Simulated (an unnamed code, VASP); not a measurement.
Ga3As: VASP beside the unnamed code

```
CELL_PARAMETERS angstrom
-2.07914 2.07914 4.64430
2.07914 -2.07914 4.64430
2.07914 2.07914 -4.64430
ATOMIC_POSITIONS crystal
Ga 0.50000 0.50000 0.00000
Ga 0.25000 0.75000 0.50000
Ga 0.75000 0.25000 0.50000
As 0.00000 0.00000 0.00000
```

Alike in both runs: task relaxation of cell and atoms; functional PBE; k mesh 16 × 16 × 16; occupations gaussian, width 0.1 eV; no spin polarisation.

```csv
,VASP,unnamed code
version,VASP 6.6.1,unnamed code
potentials or method,"VASP PAW PBE potentials, release 64 (Ga_d, As)","scalar-relativistic, plane waves, PAW"
plane-wave cutoff (eV),600,420
valence electrons in the cell,44,54
```

The unnamed code gave:

```
gap on the k mesh at the Fermi level, each at its own relaxed structure (eV)  : none
relaxed volume (Å³/atom)                                                      : 19.56
relaxed length of the cell vector where the two differ most in proportion (Å) : 5.164
```

Task: What did VASP give for the same quantities?

Result: gap on the k mesh at the Fermi level, each at its own relaxed structure (eV): none; relaxed volume (Å³/atom): 19.46; relaxed length of the cell vector where the two differ most in proportion (Å): 5.439.

A gap of «none» marks a metal or a gap that the smearing closes. One of these differences is far larger than is usual between the two programs; its cause wasn't traced. VASP's potentials hold 44 valence electrons a cell and the unnamed code's 54, so a difference there can come from the potentials and not from the codes.

Run times:

|  | VASP | unnamed code |
| --- | --- | --- |
| wall time | not given | 5.3 min |
| run on | 4 cores (one MPI rank each) | 1 thread |
| processor | virtual AMD Turin | Intel Xeon 6975P-C (Granite Rapids) |
| launch command | `mpirun -np 4 vasp_std > vasp.out` | `dft run input.yaml --threads 1 --pin off --max-ram 2560MiB --backend cpu --events-out ev --progress --plain --runs-dir out` |

Each time is that of a single run on a shared host, so it is rough. The unnamed code's time covers its whole relaxation, of 13 steps. The unnamed code was a development build. These times show the scale of the cost.
